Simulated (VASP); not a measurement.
# Ir (Fm-3m) in VASP: further runs

Runs on Ir. Level: PBEsol+D3(BJ). Tasks: relaxation of cell and atoms, single point.

Everything below comes from runs of VASP 6.6.1. Logs are shortened: lines on timing, memory, paths and dates and some standing lists are left out, and cuts for length are marked.

**1. The cell of the first run**

The structure is cubic, space group Fm-3m (No. 225). The conventional cell has a = 3.831 Å, b = 3.831 Å, c = 3.831 Å, α = 90.00°, β = 90.00°, γ = 90.00°. Within 3.6 Å of Ir (site symmetry m-3m) lie 12 Ir at 2.71 Å.

**2. Relaxation of cell and atoms, PBEsol+D3(BJ)**

Input file INCAR:

```
SYSTEM = Ir
PREC = Accurate ; ENCUT = 500
EDIFF = 1E-7 ; ISMEAR = 1
SIGMA = 0.05 ; LREAL = .False.
LASPH = .True. ; NELM = 120
ALGO = Normal ; ISIF = 3
LWAVE = .False. ; LCHARG = .False.
GGA = PS ; IVDW = 12
IBRION = 2 ; NSW = 50
EDIFFG = -0.01 ; GGA_COMPAT = .False.
NELMIN = 4
```

Input file KPOINTS:

```
regular mesh
0
Gamma
  10 10 10
  0 0 0
```

Input file POSCAR:

```
Ir
1.0
    0.0000000000      1.9156000000      1.9156000000
    1.9156000000      0.0000000000      1.9156000000
    1.9156000000      1.9156000000      0.0000000000
Ir
1
Direct
    0.0000000000      0.0000000000      0.0000000000
```

Potentials or basis: VASP PAW PBE potentials, release 64 (Ir).

The run is started by

```
$ cat potpaw_PBE.64/Ir/POTCAR > POTCAR
$ mpirun -np 1 vasp_std > vasp.out
```

OUTCAR:

```text
SYSTEM = Ir
   PREC = Accurate
   ENCUT = 500
   EDIFF = 1E-7
   ISMEAR = 1
   LREAL = .False.
   LASPH = .True.
   NELM = 120
   ISIF = 3
   GGA = PS
   IVDW = 12
   IBRION = 2
   NSW = 50
   EDIFFG = -0.01
   NELMIN = 4
 IVDW          = 12

 ion  position               nearest neighbor table
   1  0.000  0.000  0.000-

  LATTYP: Found a face centered cubic cell.
 ALAT       =     3.8312000000

  Lattice vectors:

 A1 = (   0.0000000000,   1.9156000000,   1.9156000000)
 A2 = (   1.9156000000,   0.0000000000,   1.9156000000)
 A3 = (   1.9156000000,   1.9156000000,   0.0000000000)

Analysis of symmetry for initial positions (statically):
=====================================================================
 Subroutine PRICEL returns:
 Original cell was already a primitive cell.

 Routine SETGRP: Setting up the symmetry group for a
 face centered cubic supercell.

 Subroutine GETGRP returns: Found 48 space group operations
 (whereof 48 operations were pure point group operations)
 out of a pool of 48 trial point group operations.

The static configuration has the point symmetry O_h .

Analysis of symmetry for dynamics (positions and initial velocities):
=====================================================================
 Subroutine PRICEL returns:
 Original cell was already a primitive cell.

 Routine SETGRP: Setting up the symmetry group for a
 face centered cubic supercell.

 Subroutine GETGRP returns: Found 48 space group operations
 (whereof 48 operations were pure point group operations)
 out of a pool of 48 trial point group operations.

The dynamic configuration has the point symmetry O_h .

 Subroutine INISYM returns: Found 48 space group operations
 (whereof 48 operations are pure point group operations),
 and found     1 'primitive' translations

----------------------------------------------------------------------------------------

                                     Primitive cell

  volume of cell :      14.0587

  direct lattice vectors                    reciprocal lattice vectors
     0.000000000  1.915600000  1.915600000    -0.261014826  0.261014826  0.261014826
     1.915600000  0.000000000  1.915600000     0.261014826 -0.261014826  0.261014826
     1.915600000  1.915600000  0.000000000     0.261014826  0.261014826 -0.261014826

  length of vectors
     2.709067500  2.709067500  2.709067500     0.452090940  0.452090940  0.452090940

  position of ions in fractional coordinates (direct lattice)
     0.000000000  0.000000000  0.000000000

  ion indices of the primitive-cell ions
   primitive index   ion index
                 1           1

----------------------------------------------------------------------------------------

 KPOINTS: regular mesh

Automatic generation of k-mesh.
 Grid dimensions read from file:
 generate k-points for:   10   10   10

 Generating k-lattice:

  Cartesian coordinates                     Fractional coordinates (reciprocal lattice)
    -0.026101483  0.026101483  0.026101483     0.100000000  0.000000000  0.000000000
     0.026101483 -0.026101483  0.026101483     0.000000000  0.100000000  0.000000000
     0.026101483  0.026101483 -0.026101483     0.000000000  0.000000000  0.100000000

  Length of vectors
     0.045209094  0.045209094  0.045209094

  Shift w.r.t. Gamma in fractional coordinates (k-lattice)
     0.000000000  0.000000000  0.000000000

 Subroutine IBZKPT returns following result:
 ===========================================

 Found     47 irreducible k-points:

 Following reciprocal coordinates:
            Coordinates               Weight
  0.000000  0.000000  0.000000      1.000000
  0.100000  0.000000  0.000000      8.000000
  0.200000  0.000000  0.000000      8.000000
  0.300000  0.000000  0.000000      8.000000
  0.400000  0.000000  0.000000      8.000000
  0.500000  0.000000  0.000000      4.000000
[... 16 lines left out ...]
  0.300000  0.300000  0.000000      6.000000
  0.400000  0.300000  0.000000     24.000000
 [... further k-points ...]
   k-points           NKPTS =     47   k-points in BZ     NKDIM =     47   number of bands    NBANDS=      8
   number of dos      NEDOS =    301   number of ions     NIONS =      1
   total plane-waves  NPLWV =   8000
   dimension x,y,z NGX =    20 NGY =   20 NGZ =   20
   dimension x,y,z NGXF=    40 NGYF=   40 NGZF=   40
   ions per type =               1
   NGX,Y,Z   is equivalent  to a cutoff of  12.27, 12.27, 12.27 a.u.
   NGXF,Y,Z  is equivalent  to a cutoff of  24.55, 24.55, 24.55 a.u.
 SYSTEM =  Ir
   PREC   = accura    normal or accurate (medium, high low for compatibility)
   ISTART =      0    job   : 0-new  1-cont  2-samecut
   ICHARG =      2    charge: 1-file 2-atom 10-const
   ISPIN  =      1    spin polarized calculation?
   LNONCOLLINEAR =      F non collinear calculations
   LSORBIT =      F    spin-orbit coupling
   LASPH  =      T    aspherical Exc in radial PAW
   ENCUT  =  500.0 eV  36.75 Ry    6.06 a.u.   4.94  4.94  4.94*2*pi/ulx,y,z
   NELM   =    120;   NELMIN=  4; NELMDL= -5     # of ELM steps
   EDIFF  = 0.1E-06   stopping-criterion for ELM
   LREAL  =      F    real-space projection
   EDIFFG = -.1E-01   stopping-criterion for IOM
   NSW    =     50    number of steps for IOM
   IBRION =      2    ionic relax: 0-MD 1-quasi-New 2-CG
   NFREE  =      1    steps in history (QN), initial steepest desc. (CG)
   ISIF   =      3    stress and relaxation
   ISYM   =      2    0-nonsym 1-usesym 2-fastsym
   POTIM  = 0.5000    time-step for ionic-motion
   TEBEG  =    0.0;   TEEND  =   0.0 temperature during run
   PSTRESS=    0.0 pullay stress
   NELECT =       9.0000    total number of electrons
   NUPDOWN=      -1.0000    fix difference up-down
   EMIN   =  10.00;   EMAX   =-10.00  energy-range for DOS
   EFERMI =   0.00;   METHOD = LEGACY
   ISMEAR =     1;   SIGMA  =   0.05  broadening in eV -4-tet -1-fermi 0-gaus
   EFERMI_NEDOS =   21; number of points for ismear=-14 and -15
   IALGO  =     38    algorithm
   IMIX   =      4    mixing-type and parameters
     AMIX     =   0.40;   BMIX     =  1.00
     AMIX_MAG =   1.60;   BMIX_MAG =  1.00
  volume/ion in A,a.u.               =      14.06        94.87
  Fermi-wavevector in a.u.,A,eV,Ry     =   1.410937  2.666284 27.085691  1.990742
  Thomas-Fermi vector in A             =   2.532839
   LORBIT       =      0    0 simple, 1 ext, 2 COOP (PROOUT), +10 PAW based schemes
   GGA     = PS    functional components
   LHFCALC =     F    Hartree Fock is set to
   AEXX    =    0.0000 exact exchange contribution
   IVDW    =    12    specifies the selected vdW correction
   LEPSILON=     F    determine dielectric tensor
   LRPA    =     F    only Hartree local field effects (RPA)
 conjugate gradient relaxation of ions
 non-spin polarized calculation
 Methfessel and Paxton  Order N= 1 SIGMA  =   0.05
  energy-cutoff  :      500.00
  volume of cell :       14.06
 maximum number of plane-waves:       368
   NGX =  9   NGY =  9   NGZ =  9

--------------------------------------- Ionic step        1  -------------------------------------------

 number of electron       9.0000000 magnetization

 Free energy of the ion-electron system (eV)
  ---------------------------------------------------
  ext. energy  EPLUGINS =         0.00000000
  ---------------------------------------------------
  free energy    TOTEN  =        -9.82291046 eV

  energy without entropy =       -9.82248872  energy(sigma->0) =       -9.82276988

------------------------ aborting loop because EDIFF is reached ----------------------------------------

 Edisp (eV)   -0.71927

 E8    (eV) :    -0.4967

  FORCE on cell =-STRESS in cart. coord.  units (eV):
  Direction    XX          YY          ZZ          XY          YZ          ZX
  --------------------------------------------------------------------------------------
  -------------------------------------------------------------------------------------
  Total      -0.66451    -0.66451    -0.66451     0.00000     0.00000     0.00000
  in kB     -75.73027   -75.73027   -75.73027     0.00000     0.00000     0.00000
  external pressure =      -75.73 kB  Pullay stress =        0.00 kB
[... 98 lines left out ...]
  energy  without entropy=      -10.5481512683  energy(sigma->0) =      -10.54843764

--------------------------------------- Ionic step        4  -------------------------------------------

 number of electron       9.0000001 magnetization

 Free energy of the ion-electron system (eV)
  ---------------------------------------------------
  ext. energy  EPLUGINS =         0.00000000
  ---------------------------------------------------
  free energy    TOTEN  =        -9.81542430 eV

  energy without entropy =       -9.81499446  energy(sigma->0) =       -9.81528102

 E-fermi :  10.7654     XC(G=0): -14.2500

 val. band max:       10.7529539978   @ k =  -0.3000   0.3000   0.1000
 cond. band min:      10.7897236960   @ k =  -0.4000   0.5000   0.1000
 fundamental gap:      0.0367696981
 Fermi energy:        10.7654349600

 k-point     1 :       0.0000    0.0000    0.0000
  band No.  band energies     occupation
      1      -0.7756      2.00000
      2       6.6322      2.00000
      3       6.6322      2.00000
      4       6.6322      2.00000
      5       9.4644      2.00000
      6       9.4644      2.00000
      7      24.9525      0.00000
      8      30.6858      0.00000
[... 243 lines left out ...]
 k-point    24 :       0.4000    0.3000    0.0000
  band No.  band energies     occupation
      1       3.0874      2.00000
      2       3.8316      2.00000
      3       7.9126      2.00000
      4       9.7973      2.00000
      5      11.5173     -0.00000
      6      11.5231     -0.00000
      7      23.7212      0.00000
      8      25.9854      0.00000

 [... further k-points ...]

------------------------ aborting loop because EDIFF is reached ----------------------------------------

 Edisp (eV)   -0.73316

 E8    (eV) :    -0.5063

  FORCE on cell =-STRESS in cart. coord.  units (eV):
  Direction    XX          YY          ZZ          XY          YZ          ZX
  --------------------------------------------------------------------------------------
  -------------------------------------------------------------------------------------
  Total      -0.00274    -0.00274    -0.00274     0.00000     0.00000     0.00000
  in kB      -0.31859    -0.31859    -0.31859     0.00000     0.00000     0.00000
  external pressure =       -0.32 kB  Pullay stress =        0.00 kB
[... 16 lines left out ...]
  FREE ENERGIE OF THE ION-ELECTRON SYSTEM (eV)
  ---------------------------------------------------
  free  energy   TOTEN  =       -10.5485890203 eV

  energy  without entropy=      -10.5481591736  energy(sigma->0) =      -10.54844574

 reached required accuracy - stopping structural energy minimisation
```

It used 21 s of CPU time on 1 thread of Intel Xeon 8481C, with other jobs on the host.

What came out:

| Quantity | Value |
| --- | --- |
| Free energy | -10.5486 eV |
| Relaxed volume | 13.79 Å³/atom |
| Relaxed cell | a = 2.692 Å, b = 2.692 Å, c = 2.692 Å, α = 60.00°, β = 60.00°, γ = 60.00° |
| Space group after relaxing (to 0.1 Å) | Fm-3m (No. 225) |
| Energy gained by relaxing | 6.4 meV/atom |
| Ionic steps | 4 |
| Pressure after relaxing | 0.0 GPa |
| Band gap on the k mesh | zero (an odd number of electrons rules out a gap without spin polarisation) |
| Dispersion energy per atom | -0.733 eV |

Step by step:
```
step  energy change (eV)  largest force (eV/Å)  pressure (GPa)  volume (Å³)
   1              0.0000                0.0000           -7.57        14.06
   2              0.1139                0.0000           40.00        12.75
   3             -0.0064                0.0000           -0.28        13.80
   4             -0.0064                0.0000           -0.03        13.79
```

Final structure:
```
Ir
1.0
     0.00000    1.90352    1.90352
     1.90352    0.00000    1.90352
     1.90352    1.90352    0.00000
Ir
1
Direct
  0.00000 0.00000 0.00000
```

Caveat: the PAW data sets were made with another functional, which shifts forces and pressure a little; spin-orbit coupling is left out, which moves the levels of the heavy elements.

**3. Single point, PBEsol+D3(BJ)**

This run uses another cell than the first one, of 13.75 Å³/atom.

Input file INCAR:

```
SYSTEM = Ir
  ALGO = Normal
  EDIFF = 1E-6
  ENCUT = 500
  GGA = PS
  GGA_COMPAT = .FALSE.
  ISIF = 2
  ISMEAR = 1
  IVDW = 12
  LASPH = .TRUE.
  LCHARG = .FALSE.
  LREAL = .FALSE.
  LWAVE = .FALSE.
  NBANDS = 10
  NELM = 120
  PREC = Accurate
  SIGMA = 0.05
```

Input file KPOINTS:

```
k-points
0
G
  10 10 10
  0 0 0
```

Input file POSCAR:

```
Ir
1.0
    0.0000000000      1.9016535187      1.9016535187
    1.9016535187      0.0000000000      1.9016535187
    1.9016535187      1.9016535187      0.0000000000
Ir
1
Direct
    0.0000000000      0.0000000000      0.0000000000
```

Potentials or basis: VASP PAW PBE potentials, release 64 (Ir).

The run is started by

```
$ cat potpaw_PBE.64/Ir/POTCAR > POTCAR
$ mpirun -np 1 vasp_std > vasp.out
```

Run time: 6.1 s. Hardware: 1 thread of Intel Xeon 8481C, shared host; peak memory 0.14 GiB.

It converged, with:

- Free energy: -10.5482 eV
- Pressure: 1.2 GPa
- Band gap on the k mesh: zero (an odd number of electrons rules out a gap without spin polarisation)
- Dispersion energy per atom: -0.735 eV

Levels at points of the mesh, in eV from the Fermi level:
```
           k point  band 1  band 2  band 3  band 4  band 5  band 6  band 7  band 8
(0.00, 0.00, 0.00)  -11.57   -4.15   -4.15   -4.15   -1.31   -1.31   14.18   19.93
(0.50, 0.00, 0.00)   -8.52   -4.26   -4.26   -0.97    0.88    0.88    7.45   13.72
(0.50, 0.50, 0.00)   -8.35   -7.76    0.87    1.48    1.48    1.57   10.79   11.72
```

Caveat: the PAW data sets were made with another functional, which shifts forces and pressure a little; spin-orbit coupling is left out, which moves the levels of the heavy elements.

The gap in the log of VASP goes by the Fermi energy; the results here count the filled bands.